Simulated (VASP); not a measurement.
Here is a VASP 6.6.1 calculation.

Contents of INCAR:

```
ALGO = Normal
EDIFF = 1E-7
ENCUT = 520
ISIF = 2
ISMEAR = 0
LASPH = T
LCHARG = F
LREAL = F
LWAVE = F
NBANDS = 28
NELM = 100
PREC = Accurate
SIGMA = 0.05
```

The input KPOINTS:

```
k-points
0
Gamma
  5 5 5
```

Contents of POSCAR:

```
La3AlSb
1.0
    5.8204276867      0.0000000000      0.0000000000
    0.0000000000      5.8204276867      0.0000000000
    0.0000000000      0.0000000000      5.8204276867
Al Sb La
1 1 3
Direct
    0.0000000000      0.0000000000      0.0000000000
    0.5000000000      0.5000000000      0.5000000000
    0.5000000000      0.5000000000      0.0000000000
    0.0000000000      0.5000000000      0.5000000000
    0.5000000000      0.0000000000      0.5000000000
```

Potentials or basis: VASP PAW LDA potentials, release 64 (Al, Sb, La).

Run with:

```sh
$ cat potpaw_LDA.64/Al/POTCAR potpaw_LDA.64/Sb/POTCAR potpaw_LDA.64/La/POTCAR > POTCAR
$ mpirun -np 1 vasp_std > vasp.out
```

(1) What does it give for the band gap on the k mesh?

(2) Predict the pressure.

Results:

(1) zero (an odd number of electrons rules out a gap without spin polarisation).

(2) 0.7 GPa.

Caveat: spin-orbit coupling is left out, which moves the levels of the heavy elements.

Time and hardware: the LDA single point behind this (5 atoms in its input) took 78 s (wall time) on one MPI rank of Intel Xeon 8481C. The host was shared with other jobs, which can slow a run.
